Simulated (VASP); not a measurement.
**PtS2: single point with PBE+D3(BJ)**

PtS2:

```
Pt S
1.0
     3.54320    0.00000    0.00000
    -1.77160    3.06850    0.00000
     0.00000    0.00000    5.03880
Pt S
1 2
Cartesian
  0.0000 0.0000 0.0000
  0.0000 2.0457 1.2597
  1.7716 1.0228 3.7791
```

| Item | Value |
| --- | --- |
| Program | VASP 6.6.1 |
| Task | single point |
| Functional | PBE |
| Dispersion | D3(BJ) |
| Potentials or basis | VASP PAW PBE potentials, release 64 (Pt, S) |
| Cutoff | 500 eV |
| k mesh | 6 × 6 × 4 |
| Occupations | gaussian, width 0.1 eV |
| Spin | no spin polarisation |

```json
{
 "Pressure": "-1.9 GPa",
 "Largest force": "0.348 eV/Å",
 "Band gap on the k mesh": "0.56 eV (least direct gap 1.31 eV)",
 "Dispersion energy per atom": "-0.425 eV"
}
```

Forces on the atoms (eV/Å):
```
Pt   0.000  0.000  0.000
S    0.000  0.000 -0.348
S    0.000  0.000  0.348
```

Stress tensor (GPa, compression positive):
```
-0.99  0.00  0.00
 0.00 -0.99  0.00
 0.00  0.00 -3.68
```

Levels at points of the mesh, in eV from the valence-band top:
```
           k point  band 9  band 10  band 11  band 12  band 13  band 14
(0.00, 0.00, 0.00)   -1.13    -1.13     0.00     1.77     1.77     4.51
(0.50, 0.00, 0.00)   -3.07    -3.01    -2.54     1.27     2.40     5.39
(0.00, 0.00, 0.50)   -1.45    -1.45    -1.28     2.44     2.44     5.52
(0.50, 0.00, 0.50)   -2.74    -2.68    -1.50     1.38     2.07     4.93
```

It took 19 s on 1 thread of Intel Xeon 8481C, with other jobs on the host, peak memory 0.19 GiB.

Caveat: spin-orbit coupling is left out, which moves the levels of the heavy elements. A k mesh can miss the band edges.
